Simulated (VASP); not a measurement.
Write the native input for VASP 6.6.1 that does the following.

```
Task                   : single point
Functional             : LDA
Potentials or basis    : VASP PAW LDA potentials, release 64 (Te, Au)
Cutoff                 : 520 eV
k mesh                 : 7 × 7 × 5
Occupations            : fermi-dirac, width 0.1 eV
Spin                   : no spin polarisation
Dipole correction      : no
Further INCAR settings : ALGO = Normal; EDIFF = 1e-06; NBANDS = 18
```

The structure of Te2Au lies in POSCAR:

```
Te2Au
1.0
    3.5973500000     -2.2073000000      0.0000000000
    3.5973500000      2.2073000000      0.0000000000
   -0.0033630000      0.0000000000      5.0702990000
Te Au
2 1
Direct
    0.6893500000      0.6893500000      0.2883300000
    0.3106500000      0.3106500000      0.7116700000
    0.0000000000      0.0000000000      0.0000000000
```

These files were run (other wordings do the same):

INCAR

```
ALGO = Normal
EDIFF = 1E-6
ENCUT = 520
ISIF = 2
ISMEAR = -1
LASPH = True
LCHARG = True
LELF = True
LREAL = False
LVHAR = True
LWAVE = False
NBANDS = 18
NELM = 100
PREC = Accurate
SIGMA = 0.1
```

KPOINTS

```
k-points
0
Gamma
  7 7 5
```

Potentials or basis: VASP PAW LDA potentials, release 64 (Te, Au).

The run is started by

```bash
$ cat potpaw_LDA.64/Te/POTCAR potpaw_LDA.64/Au/POTCAR > POTCAR
$ mpirun -np 1 vasp_std > vasp.out
```

It gave:

The pressure is -3.9 GPa and the largest force is 0.084 eV/Å.

Run time: 53 s on 1 thread of Intel(R) Xeon(R) Platinum 8488C (Sapphire Rapids) (shared host), peak memory 0.23 GiB.
